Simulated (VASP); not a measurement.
# SiNC2H9 in VASP: single point with PBEsol

Aim: the single point of SiNC2H9 with PBEsol.

All numbers are computed with VASP 6.6.1; they aren't measurements. Logs are shortened: lines on timing, memory, paths and dates and some standing lists are left out, and cuts for length are marked.

### Step 1. The cell of the first run

The cell holds a molecule in a box, 13 atoms: a = 14.949 Å, b = 15.449 Å, c = 15.949 Å, α = 90.00°, β = 90.00°, γ = 90.00°.

### Step 2. Single point, PBEsol

The input, INCAR:

```
SYSTEM = SiH9C2N
PREC = Accurate
ENCUT = 520
EDIFF = 1E-6
ISMEAR = 0
SIGMA = 0.005
LREAL = .False.
LASPH = .True.
NELM = 120
ALGO = Normal
ISIF = 2
LWAVE = .False.
LCHARG = .False.
GGA = PS
NBANDS = 25
GGA_COMPAT = .False.
NELMDL = -8
```

The input, KPOINTS:

```
Automatic mesh
0
Gamma
  1 1 1
  0 0 0
```

The input, POSCAR:

```
SiH9C2N
1.0
   14.9492078395      0.0000000000      0.0000000000
    0.0000000000     15.4492078395      0.0000000000
    0.0000000000      0.0000000000     15.9492078395
Si N C H
1 1 2 9
Direct
    0.5534159100      0.4547585600      0.5766532600
    0.5105106400      0.5027623700      0.4873616000
    0.5137211000      0.5961447900      0.4769735700
    0.4379032900      0.4618864600      0.4415193700
    0.6410231500      0.4970135500      0.5955299800
    0.4962302400      0.4624795700      0.6540536400
    0.5647375800      0.3604475000      0.5588771900
    0.5715249000      0.6231409600      0.5104533600
    0.4527573900      0.6288579600      0.5005099000
    0.5207577800      0.6128524000      0.4100388800
    0.4407255000      0.3912892900      0.4490970500
    0.4434822200      0.4764334300      0.3739897200
    0.3710989900      0.4840993500      0.4624829600
```

Potentials or basis: VASP PAW PBE potentials, release 64 (Si, N, C, H).

The run is started by

```console
cat potpaw_PBE.64/Si/POTCAR potpaw_PBE.64/N/POTCAR potpaw_PBE.64/C/POTCAR potpaw_PBE.64/H/POTCAR > POTCAR
mpirun -np 1 vasp_gam > vasp.out
```

OUTCAR:

```text
SYSTEM = SiH9C2N
   PREC = Accurate
   ENCUT = 520
   EDIFF = 1E-6
   ISMEAR = 0
   LREAL = .False.
   LASPH = .True.
   NELM = 120
   ISIF = 2
   GGA = PS
   NELMDL = -8

 ion  position               nearest neighbor table
   1  0.553  0.455  0.577-   7 1.49   5 1.49   6 1.51   2 1.73
   2  0.511  0.503  0.487-   3 1.45   4 1.45   1 1.73
   3  0.514  0.596  0.477-   8 1.10  10 1.10   9 1.11   2 1.45
   4  0.438  0.462  0.442-  11 1.10  12 1.10  13 1.11   2 1.45
   5  0.641  0.497  0.596-   1 1.49
   6  0.496  0.462  0.654-   1 1.51
   7  0.565  0.360  0.559-   1 1.49
   8  0.572  0.623  0.510-   3 1.10
   9  0.453  0.629  0.501-   3 1.11
  10  0.521  0.613  0.410-   3 1.10
  11  0.441  0.391  0.449-   4 1.10
  12  0.443  0.476  0.374-   4 1.10
  13  0.371  0.484  0.462-   4 1.11

  LATTYP: Found a simple orthorhombic cell.
 ALAT       =    14.9492078395
 B/A-ratio  =     1.0334465883
 C/A-ratio  =     1.0668931766

  Lattice vectors:

 A1 = (  14.9492078395,   0.0000000000,   0.0000000000)
 A2 = (   0.0000000000,  15.4492078395,   0.0000000000)
 A3 = (   0.0000000000,   0.0000000000,  15.9492078395)

Analysis of symmetry for initial positions (statically):
=====================================================================
 Subroutine PRICEL returns:
 Original cell was already a primitive cell.

 Routine SETGRP: Setting up the symmetry group for a
 simple orthorhombic supercell.

 Subroutine GETGRP returns: Found  1 space group operations
 (whereof  1 operations were pure point group operations)
 out of a pool of  8 trial point group operations.

The static configuration has the point symmetry C_1 .

Analysis of symmetry for dynamics (positions and initial velocities):
=====================================================================
 Subroutine PRICEL returns:
 Original cell was already a primitive cell.

 Routine SETGRP: Setting up the symmetry group for a
 simple orthorhombic supercell.

 Subroutine GETGRP returns: Found  1 space group operations
 (whereof  1 operations were pure point group operations)
 out of a pool of  8 trial point group operations.

The dynamic configuration has the point symmetry C_1 .

 Subroutine INISYM returns: Found  1 space group operations
 (whereof  1 operations are pure point group operations),
 and found     1 'primitive' translations

----------------------------------------------------------------------------------------

                                     Primitive cell

  volume of cell :    3683.5241

  direct lattice vectors                    reciprocal lattice vectors
    14.949207839  0.000000000  0.000000000     0.066893177  0.000000000  0.000000000
     0.000000000 15.449207839  0.000000000     0.000000000  0.064728238  0.000000000
     0.000000000  0.000000000 15.949207839     0.000000000  0.000000000  0.062699039

  length of vectors
    14.949207839 15.449207839 15.949207839     0.066893177  0.064728238  0.062699039

  position of ions in fractional coordinates (direct lattice)
     0.553415910  0.454758560  0.576653260
     0.510510640  0.502762370  0.487361600
     0.513721100  0.596144790  0.476973570
     0.437903290  0.461886460  0.441519370
     0.641023150  0.497013550  0.595529980
     0.496230240  0.462479570  0.654053640
     0.564737580  0.360447500  0.558877190
     0.571524900  0.623140960  0.510453360
     0.452757390  0.628857960  0.500509900
     0.520757780  0.612852400  0.410038880
     0.440725500  0.391289290  0.449097050
     0.443482220  0.476433430  0.373989720
     0.371098990  0.484099350  0.462482960

  ion indices of the primitive-cell ions
   primitive index   ion index
                 1           1
                 2           2
                 3           3
                 4           4
                 5           5
                 6           6
                 7           7
                 8           8
                 9           9
                10          10
                11          11
                12          12
                13          13

----------------------------------------------------------------------------------------

 KPOINTS: Automatic mesh

Automatic generation of k-mesh.
 Grid dimensions read from file:
 generate k-points for:    1    1    1

 Generating k-lattice:

  Cartesian coordinates                     Fractional coordinates (reciprocal lattice)
     0.066893177  0.000000000  0.000000000     1.000000000  0.000000000  0.000000000
     0.000000000  0.064728238  0.000000000     0.000000000  1.000000000  0.000000000
     0.000000000  0.000000000  0.062699039     0.000000000  0.000000000  1.000000000

  Length of vectors
     0.066893177  0.064728238  0.062699039

  Shift w.r.t. Gamma in fractional coordinates (k-lattice)
     0.000000000  0.000000000  0.000000000

 Subroutine IBZKPT returns following result:
 ===========================================

 Found      1 irreducible k-points:

 Following reciprocal coordinates:
            Coordinates               Weight
  0.000000  0.000000  0.000000      1.000000
   k-points           NKPTS =      1   k-points in BZ     NKDIM =      1   number of bands    NBANDS=     25
   number of dos      NEDOS =    301   number of ions     NIONS =     13
   total plane-waves  NPLWV = ******
   dimension x,y,z NGX =   112 NGY =  120 NGZ =  120
   dimension x,y,z NGXF=   224 NGYF=  240 NGZF=  240
   ions per type =               1   1   2   9
   NGX,Y,Z   is equivalent  to a cutoff of  12.46, 12.91, 12.51 a.u.
   NGXF,Y,Z  is equivalent  to a cutoff of  24.91, 25.83, 25.02 a.u.
 SYSTEM =  SiH9C2N
   PREC   = accura    normal or accurate (medium, high low for compatibility)
   ISTART =      0    job   : 0-new  1-cont  2-samecut
   ICHARG =      2    charge: 1-file 2-atom 10-const
   ISPIN  =      1    spin polarized calculation?
   LNONCOLLINEAR =      F non collinear calculations
   LSORBIT =      F    spin-orbit coupling
   LASPH  =      T    aspherical Exc in radial PAW
   ENCUT  =  520.0 eV  38.22 Ry    6.18 a.u.  27.80 28.73 29.65*2*pi/ulx,y,z
   NELM   =    120;   NELMIN=  2; NELMDL= -8     # of ELM steps
   EDIFF  = 0.1E-05   stopping-criterion for ELM
   LREAL  =      F    real-space projection
   EDIFFG = 0.1E-04   stopping-criterion for IOM
   NSW    =      0    number of steps for IOM
   IBRION =     -1    ionic relax: 0-MD 1-quasi-New 2-CG
   NFREE  =      0    steps in history (QN), initial steepest desc. (CG)
   ISIF   =      2    stress and relaxation
   ISYM   =      2    0-nonsym 1-usesym 2-fastsym
   POTIM  = 0.5000    time-step for ionic-motion
   TEBEG  =    0.0;   TEEND  =   0.0 temperature during run
   PSTRESS=    0.0 pullay stress
   NELECT =      26.0000    total number of electrons
   NUPDOWN=      -1.0000    fix difference up-down
   EMIN   =  10.00;   EMAX   =-10.00  energy-range for DOS
   EFERMI =   0.00;   METHOD = LEGACY
   ISMEAR =     0;   SIGMA  =   0.01  broadening in eV -4-tet -1-fermi 0-gaus
   EFERMI_NEDOS =   21; number of points for ismear=-14 and -15
   IALGO  =     38    algorithm
   IMIX   =      4    mixing-type and parameters
     AMIX     =   0.40;   BMIX     =  1.00
     AMIX_MAG =   1.60;   BMIX_MAG =  1.00
  volume/ion in A,a.u.               =     283.35      1912.13
  Fermi-wavevector in a.u.,A,eV,Ry     =   0.314035  0.593440  1.341779  0.098618
  Thomas-Fermi vector in A             =   1.194931
   LORBIT       =      0    0 simple, 1 ext, 2 COOP (PROOUT), +10 PAW based schemes
   GGA     = PS    functional components
   LHFCALC =     F    Hartree Fock is set to
   AEXX    =    0.0000 exact exchange contribution
   IVDW    =     0    specifies the selected vdW correction
   LEPSILON=     F    determine dielectric tensor
   LRPA    =     F    only Hartree local field effects (RPA)
 non-spin polarized calculation
 Gauss-broadening in eV      SIGMA  =   0.01
  energy-cutoff  :      520.00
  volume of cell :     3683.52
 maximum number of plane-waves:     49617
 NGX is ok and might be reduce to   112
   NGX = 55   NGY = 57   NGZ = 59

 number of electron      25.9999999 magnetization

 Free energy of the ion-electron system (eV)
  ---------------------------------------------------
  ext. energy  EPLUGINS =         0.00000000
  ---------------------------------------------------
  free energy    TOTEN  =       -64.65393809 eV

  energy without entropy =      -64.65393809  energy(sigma->0) =      -64.65393809

 E-fermi :  -4.8811     XC(G=0):  -0.4823

 val. band max:       -4.9398535314   @ k =   0.0000   0.0000   0.0000
 cond. band min:      -0.5502867847   @ k =   0.0000   0.0000   0.0000
 fundamental gap:      4.3895667467
 Fermi energy:        -4.8811078596

 k-point     1 :       0.0000    0.0000    0.0000
  band No.  band energies     occupation
      1     -22.2123      2.00000
      2     -17.3385      2.00000
      3     -15.3235      2.00000
      4     -12.9184      2.00000
      5     -11.0143      2.00000
      6     -10.8607      2.00000
      7     -10.7433      2.00000
      8      -9.2483      2.00000
      9      -8.8129      2.00000
     10      -8.3040      2.00000
     11      -7.8749      2.00000
     12      -7.8717      2.00000
     13      -4.9399      2.00000
     14      -0.5503      0.00000
     15      -0.1723      0.00000
     16       0.1911      0.00000
     17       0.2697      0.00000
     18       0.3790      0.00000
     19       0.4249      0.00000
     20       0.4913      0.00000
     21       0.5463      0.00000
     22       0.6426      0.00000
     23       0.7549      0.00000
     24       0.9574      0.00000
     25       1.0017      0.00000

------------------------ aborting loop because EDIFF is reached ----------------------------------------

  FORCE on cell =-STRESS in cart. coord.  units (eV):
  Direction    XX          YY          ZZ          XY          YZ          ZX
  --------------------------------------------------------------------------------------
  -------------------------------------------------------------------------------------
  Total        0.0396373     -0.2131878     -0.0005721     -0.0757132      0.0856657     -0.2653351
  in kB        0.0172405     -0.0927277     -0.0002488     -0.0329321      0.0372609     -0.1154095
  external PRESSURE =      -0.0252453 kB  Pullay stress =       0.0000000 kB

 VOLUME and BASIS-vectors are now :
 -----------------------------------------------------------------------------
  energy-cutoff  :      520.00
  volume of cell :     3683.52
      direct lattice vectors                 reciprocal lattice vectors
    14.949207839  0.000000000  0.000000000     0.066893177  0.000000000  0.000000000
     0.000000000 15.449207839  0.000000000     0.000000000  0.064728238  0.000000000
     0.000000000  0.000000000 15.949207839     0.000000000  0.000000000  0.062699039

 POSITION                                       TOTAL-FORCE (eV/Angst)
 -----------------------------------------------------------------------------------
      8.27313      7.02566      9.19716        -0.091452      0.098393     -0.164814
      7.63173      7.76728      7.77303        -0.071466      0.033613      0.004809
      7.67972      9.20996      7.60735        -0.037310     -0.318481      0.035604
      6.54631      7.13578      7.04188         0.224509      0.162351      0.166029
      9.58279      7.67847      9.49823         0.051974      0.032578      0.006333
      7.41825      7.14494     10.43164        -0.029029      0.001910      0.051729
      8.44238      5.56863      8.91365         0.002236     -0.060167     -0.018492
      8.54384      9.62703      8.14133         0.111368      0.045775      0.067312
      6.76836      9.71536      7.98274        -0.097161      0.052468      0.042469
      7.78492      9.46808      6.53980         0.013848      0.024264     -0.123322
      6.58850      6.04511      7.16274         0.012282     -0.135340      0.015671
      6.62971      7.36052      5.96484         0.016580      0.025978     -0.120173
      5.54764      7.47895      7.37624        -0.106378      0.036657      0.036845
 -----------------------------------------------------------------------------------
    total drift:                                0.000356      0.000020     -0.000293

  FREE ENERGIE OF THE ION-ELECTRON SYSTEM (eV)
  ---------------------------------------------------
  free  energy   TOTEN  =       -64.6539380868 eV

  energy  without entropy=      -64.6539380868  energy(sigma->0) =      -64.65393809
```

Wall time 7.2 min (1 thread of Intel Xeon 8481C, shared host); peak memory 2.4 GiB.

What came out:

| Quantity | Value |
| --- | --- |
| Free energy | -64.6539 eV |
| Largest force | 0.323 eV/Å |
| Gap between the frontier levels | 4.39 eV |

Forces on the atoms (eV/Å):
```
Si  -0.091  0.098 -0.165
N   -0.071  0.034  0.005
C   -0.037 -0.318  0.036
C    0.225  0.162  0.166
H    0.052  0.033  0.006
H   -0.029  0.002  0.052
H    0.002 -0.060 -0.018
H    0.111  0.046  0.067
H   -0.097  0.052  0.042
H    0.014  0.024 -0.123
H    0.012 -0.135  0.016
H    0.017  0.026 -0.120
H   -0.106  0.037  0.037
```

Caveat: the PAW data sets were made with another functional, which shifts forces and pressure a little.
